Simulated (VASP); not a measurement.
# MnO (Fm-3m) in VASP: a series of runs

Runs on MnO. Level: PBE. Tasks: single point.

Program: VASP 6.6.1. These are calculated values, not measurements. Logs are shortened: lines on timing, memory, paths and dates and some standing lists are left out, and cuts for length are marked.

## Step 1: The cell of the first run

Symmetry: Fm-3m, No. 225, cubic system. Conventional cell: a = 4.534 Å, b = 4.534 Å, c = 4.534 Å, α = 90.00°, β = 90.00°, γ = 90.00°. Mn (site symmetry m-3m) has 6 O at 2.27 Å within 3.0 Å. O (site symmetry m-3m) has 6 Mn at 2.27 Å within 3.0 Å.

## Step 2: Single point, PBE, collinear spin, antiferromagnetic start

INCAR reads:

```
SYSTEM = MnO
ALGO = Normal ; EDIFF = 1E-6
ENCUT = 600 ; GGA = PE
GGA_COMPAT = .False. ; ISIF = 2
ISMEAR = -1 ; ISPIN = 2
LASPH = .True. ; LCHARG = .True.
LELF = .True. ; LMAXMIX = 4
LORBIT = 11 ; LREAL = .False.
LVHAR = .True. ; LWAVE = .False.
MAGMOM = 5 -5 0 0 ; NBANDS = 31
NELM = 200 ; PREC = Accurate
SIGMA = 0.012
```

KPOINTS reads:

```
k-points
0
Gamma
  7 7 5
  0 0 0
```

POSCAR reads:

```
MnO
1.0
    2.2667961700      2.2667961700      0.0000000000
   -2.2667961700      2.2667961700      0.0000000000
    0.0000000000      0.0000000000      4.5335923400
Mn O
2 2
Direct
    0.0000000000      0.0000000000      0.0000000000
    0.5000000000      0.5000000000      0.5000000000
    0.0000000000      0.0000000000      0.5000000000
    0.5000000000      0.5000000000      0.0000000000
```

Potentials or basis: VASP PAW PBE potentials, release 64 (Mn_pv, O).

On the command line:

```console
$ cat potpaw_PBE.64/Mn_pv/POTCAR potpaw_PBE.64/O/POTCAR > POTCAR
$ mpirun -np 1 vasp_std > vasp.out
```

OUTCAR:

```text
SYSTEM = MnO
   EDIFF = 1E-6
   ENCUT = 600
   GGA = PE
   ISIF = 2
   ISMEAR = -1
   ISPIN = 2
   LASPH = .True.
   LORBIT = 11
   LREAL = .False.
   NELM = 200
   PREC = Accurate

 ion  position               nearest neighbor table
   1  0.000  0.000  0.000-   3 2.27   4 2.27   3 2.27   4 2.27   4 2.27   4 2.27
   2  0.500  0.500  0.500-   3 2.27   4 2.27   4 2.27   3 2.27   3 2.27   3 2.27
   3  0.000  0.000  0.500-   1 2.27   2 2.27   1 2.27   2 2.27   2 2.27   2 2.27
   4  0.500  0.500  0.000-   1 2.27   2 2.27   2 2.27   1 2.27   1 2.27   1 2.27

  LATTYP: Found a simple tetragonal cell.
 ALAT       =     3.2057338867
 C/A-ratio  =     1.4142135624

  Lattice vectors:

 A1 = (   2.2667961700,   2.2667961700,   0.0000000000)
 A2 = (  -2.2667961700,   2.2667961700,   0.0000000000)
 A3 = (   0.0000000000,   0.0000000000,   4.5335923400)

Analysis of symmetry for initial positions (statically):
=====================================================================
 Subroutine PRICEL returns following result:

  LATTYP: Found a face centered cubic cell.
 ALAT       =     4.5335923400
[... 12 lines left out ...]
 Subroutine GETGRP returns: Found 16 space group operations
 (whereof 16 operations were pure point group operations)
 out of a pool of 16 trial point group operations.

The static configuration has the point symmetry D_4h.

Analysis of symmetry for dynamics (positions and initial velocities):
=====================================================================
 Subroutine PRICEL returns following result:

  LATTYP: Found a face centered cubic cell.
 ALAT       =     4.5335923400
[... 12 lines left out ...]
 Subroutine GETGRP returns: Found 16 space group operations
 (whereof 16 operations were pure point group operations)
 out of a pool of 16 trial point group operations.

The dynamic configuration has the point symmetry D_4h.

Analysis of structural, dynamic, and magnetic symmetry:
=====================================================================
 Subroutine PRICEL returns following result:

  LATTYP: Found a face centered cubic cell.
 ALAT       =     4.5335923400
[... 12 lines left out ...]
 Subroutine GETGRP returns: Found 16 space group operations
 (whereof 16 operations were pure point group operations)
 out of a pool of 16 trial point group operations.

The overall configuration has the point symmetry D_4h.

 Subroutine INISYM returns: Found 16 space group operations
 (whereof 16 operations are pure point group operations),
 and found     2 'primitive' translations

----------------------------------------------------------------------------------------

                                     Primitive cell

  volume of cell :      23.2953

  direct lattice vectors                    reciprocal lattice vectors
[... 121 lines left out ...]
 maximum number of plane-waves:      1578
 NGX is ok and might be reduce to    28

 number of electron      37.9999991 magnetization      -0.0000000

 number of electron      37.9999991 magnetization       0.0000000

 Free energy of the ion-electron system (eV)
  ---------------------------------------------------
  ext. energy  EPLUGINS =         0.00000000
  ---------------------------------------------------
  free energy    TOTEN  =       -32.91900048 eV

  energy without entropy =      -32.91865907  energy(sigma->0) =      -32.91882978

 E-fermi :   6.7512     XC(G=0): -11.5289

 val. band max:        6.7326307599   @ k =   0.4286   0.0000   0.0000
 cond. band min:       6.9491492995   @ k =   0.0000   0.0000   0.4000
 fundamental gap:      0.2165185396
 Fermi energy:         6.7512448292

 spin component 1

 k-point     1 :       0.0000    0.0000    0.0000
  band No.  band energies     occupation
      1     -43.7272      1.00000
      2     -43.7113      1.00000
      3     -43.7113      1.00000
      4     -38.9459      1.00000
      5     -38.9137      1.00000
      6     -38.9137      1.00000
[... 805 lines left out ...]
     30      18.5328      0.00000
     31      19.3150      0.00000

 [... further k-points ...]

 spin component 2

 k-point     1 :       0.0000    0.0000    0.0000
  band No.  band energies     occupation
      1     -43.7272      1.00000
      2     -43.7113      1.00000
      3     -43.7113      1.00000
      4     -38.9459      1.00000
      5     -38.9137      1.00000
      6     -38.9137      1.00000
[... 805 lines left out ...]
     30      18.5328      0.00000
     31      19.3150      0.00000

 [... further k-points ...]

------------------------ aborting loop because EDIFF is reached ----------------------------------------

  FORCE on cell =-STRESS in cart. coord.  units (eV):
  Direction    XX          YY          ZZ          XY          YZ          ZX
  --------------------------------------------------------------------------------------
  -------------------------------------------------------------------------------------
  Total       -1.8664971     -1.8664971     -2.1165520      0.0000000     -0.0000000     -0.0000000
  in kB      -64.1860286    -64.1860286    -72.7850409      0.0000000     -0.0000000     -0.0000000
  external PRESSURE =     -67.0523661 kB  Pullay stress =       0.0000000 kB

 VOLUME and BASIS-vectors are now :
 -----------------------------------------------------------------------------
  energy-cutoff  :      600.00
  volume of cell :       46.59
      direct lattice vectors                 reciprocal lattice vectors
     2.266796170  2.266796170  0.000000000     0.220575633  0.220575633  0.000000000
    -2.266796170  2.266796170  0.000000000    -0.220575633  0.220575633  0.000000000
     0.000000000  0.000000000  4.533592340     0.000000000  0.000000000  0.220575633

 POSITION                                       TOTAL-FORCE (eV/Angst)
 -----------------------------------------------------------------------------------
      0.00000      0.00000      0.00000        -0.000000     -0.000000      0.000000
      0.00000      2.26680      2.26680         0.000000      0.000000     -0.000000
      0.00000      0.00000      2.26680        -0.000000     -0.000000      0.000000
      0.00000      2.26680      0.00000         0.000000      0.000000      0.000000
 -----------------------------------------------------------------------------------
    total drift:                               -0.000000      0.000000      0.000000

  FREE ENERGIE OF THE ION-ELECTRON SYSTEM (eV)
  ---------------------------------------------------
  free  energy   TOTEN  =       -32.9190004842 eV

  energy  without entropy=      -32.9186590683  energy(sigma->0) =      -32.91882978

 total charge

# of ion       s       p       d       tot
------------------------------------------
    1        0.197   6.160   4.928  11.285
    2        0.197   6.160   4.928  11.285
    3        1.557   3.399   0.000   4.956
    4        1.557   3.399   0.000   4.956
--------------------------------------------------
tot          3.506  19.119   9.856  32.481

 magnetization (x)

# of ion       s       p       d       tot
------------------------------------------
    1        0.035   0.030   4.386   4.452
    2       -0.035  -0.030  -4.386  -4.452
    3       -0.010  -0.065   0.000  -0.075
    4        0.010   0.065   0.000   0.075
--------------------------------------------------
tot          0.000   0.000   0.000   0.000
```

OSZICAR:

```text
N       E                     dE             d eps       ncg     rms          rms(c)
DAV:   1     0.468306584736E+03    0.46831E+03   -0.22723E+04  3760   0.164E+03
DAV:   2     0.448334267817E+00   -0.46786E+03   -0.43852E+03  3839   0.469E+02
DAV:   3    -0.374008904375E+02   -0.37849E+02   -0.37115E+02  4175   0.141E+02
DAV:   4    -0.380382210884E+02   -0.63733E+00   -0.63618E+00  3867   0.190E+01
DAV:   5    -0.380451730471E+02   -0.69520E-02   -0.69516E-02  4301   0.208E+00    0.188E+01
DAV:   6    -0.332529770283E+02    0.47922E+01   -0.20747E+01  4378   0.425E+01    0.172E+01
DAV:   7    -0.329288186082E+02    0.32416E+00   -0.31527E+00  4062   0.208E+01    0.106E+01
DAV:   8    -0.329408101054E+02   -0.11991E-01   -0.45895E-01  4098   0.406E+00    0.655E+00
DAV:   9    -0.329127799027E+02    0.28030E-01   -0.72373E-02  4151   0.312E+00    0.196E+00
DAV:  10    -0.329168621680E+02   -0.40823E-02   -0.23933E-02  3890   0.210E+00    0.516E-01
DAV:  11    -0.329189093271E+02   -0.20472E-02   -0.33749E-03  4231   0.609E-01    0.905E-02
DAV:  12    -0.329189600259E+02   -0.50699E-04   -0.19792E-04  3979   0.144E-01    0.460E-02
DAV:  13    -0.329189921659E+02   -0.32140E-04   -0.34150E-05  4070   0.463E-02    0.405E-02
DAV:  14    -0.329189991817E+02   -0.70158E-05   -0.87683E-06  4588   0.315E-02    0.918E-03
DAV:  15    -0.329190005341E+02   -0.13524E-05   -0.44004E-06  3578   0.129E-02    0.356E-03
DAV:  16    -0.329190004842E+02    0.49960E-07   -0.10003E-07  2000   0.277E-03
   1 F= -.32919000E+02 E0= -.32918830E+02  d E =-.341416E-03  mag=     0.0000
```

stdout:

```text
POSCAR found type information on POSCAR MnO
 POSCAR found :  2 types and       4 ions
 scaLAPACK will be used
 LDA part: xc-table for (Slater+PW92), standard interpolation
 POSCAR, INCAR and KPOINTS ok, starting setup
 FFT: planning ... GRIDC
 FFT: planning ... GRID_SOFT
 FFT: planning ... GRID
 WAVECAR not read
 entering main loop
```

It took 2.3 min on 1 thread of Intel Xeon 8481C, shared host; peak memory 0.23 GiB.

What came out:

```yaml
Free_energy: -32.9190 eV
Pressure: -6.7 GPa
Band_gap_on_the_k_mesh: zero (filled and empty bands overlap)
Net_moment: 0.00 μB per cell
Site_moments: Mn +4.45, -4.45; O -0.07, +0.07 μB
Valence_electrons_inside_the_program's_atomic_spheres: Mn 11.29; O 4.96
```

Stress tensor (GPa, compression positive):
```
-6.42  0.00  0.00
 0.00 -6.42  0.00
 0.00  0.00 -7.28
```

Caveat: the cell stands under tension; semilocal functionals often make such compounds metallic where correlation or magnetic order opens a gap, which also shifts bond lengths.

## Step 3: Single point, PBE, collinear spin, ferromagnetic start

INCAR reads:

```
SYSTEM = MnO
  PREC = Accurate
  ENCUT = 600
  EDIFF = 1E-6
  ISMEAR = -1
  SIGMA = 0.012
  LREAL = .FALSE.
  LASPH = .TRUE.
  NELM = 200
  ALGO = Normal
  ISIF = 2
  LWAVE = .FALSE.
  LCHARG = .FALSE.
  ISPIN = 2
  MAGMOM = 5 5 0 0
  LORBIT = 11
  LMAXMIX = 4
  GGA = PE
  NBANDS = 31
  GGA_COMPAT = .FALSE.
```

KPOINTS reads:

```
Automatic mesh
0
G
  7 7 5
  0 0 0
```

POSCAR is that of step 2.

Potentials or basis: VASP PAW PBE potentials, release 64 (Mn_pv, O).

On the command line:

```console
$ cat potpaw_PBE.64/Mn_pv/POTCAR potpaw_PBE.64/O/POTCAR > POTCAR
$ mpirun -np 1 vasp_std > vasp.out
```

Wall time 2 min (1 thread of Intel Xeon 8481C, shared host); peak memory 0.23 GiB.

The run converged. Its results:

| Quantity | Value |
| --- | --- |
| Free energy | -32.7540 eV |
| Pressure | -5.2 GPa |
| Net moment | 9.89 μB per cell |
| Site moments | Mn +4.46; O +0.22 μB |
| Valence electrons inside the program's atomic spheres | Mn 11.30; O 4.96 |

Stress tensor (GPa, compression positive):
```
-5.54  0.00  0.00
 0.00 -5.54  0.00
 0.00  0.00 -4.41
```

Levels at points of the mesh, in eV from the Fermi level:
Spin up:
| k point | band 21 | band 22 | band 23 | band 24 | band 25 | band 26 | band 27 | band 28 |
| --- | --- | --- | --- | --- | --- | --- | --- | --- |
| (0.00, 0.00, 0.00) | -2.26 | -2.08 | -2.08 | -1.99 | -0.69 | 4.67 | 7.58 | 10.14 |
Spin down:
```csv
k point,band 12,band 13,band 14,band 15,band 16,band 17
"(0.00, 0.00, 0.00)",-2.99,-2.99,-2.98,-0.46,0.69,0.98
```

Caveat: the cell stands under tension; semilocal functionals often make such compounds metallic where correlation or magnetic order opens a gap, which also shifts bond lengths; the run started ferromagnetic, and an antiferromagnetic order may lie lower in energy. With open d or f shells a metallic result of PBE can be an artefact of self-interaction; +U or a hybrid may open a gap.

The gap in the log of VASP goes by the Fermi energy; the results here count the filled bands.